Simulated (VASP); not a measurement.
**TePb: single point with LDA**

The system is TePb.

```
Pb Te
1.0
     0.00000    3.23100    3.23100
     3.23100    0.00000    3.23100
     3.23100    3.23100    0.00000
Pb Te
1 1
Direct
  0.00000 0.00000 0.00000
  0.50000 0.50000 0.50000
```

- Program: VASP 6.6.1
- Task: single point
- Functional: LDA
- Potentials or basis: VASP PAW LDA potentials, release 64 (Pb_d, Te)
- Cutoff: 520 eV
- k mesh: 7 × 7 × 7
- Occupations: fermi-dirac, width 0.05 eV
- Spin: non-collinear spin, zero start, spin-orbit coupling
- Starting moments: [[0.0, 0.0, 0.0], [0.0, 0.0, 0.0]] μB
- Dipole correction: no
- Further INCAR settings: ALGO = Normal; EDIFF = 1e-06; NBANDS = 32

```json
{"Pressure": "-1.8 GPa", "Net moment": "0.00 μB per cell", "Valence electrons inside the program's atomic spheres": "Pb 11.90; Te 3.39"}
```

Moments on the atoms (μB; x, y, z):
```
Pb  0.00 0.00 0.00
Te  0.00 0.00 0.00
```

It took 54 s on 1 thread of Intel(R) Xeon(R) 6975P-C (Granite Rapids), on a shared host, peak memory 0.33 GiB.
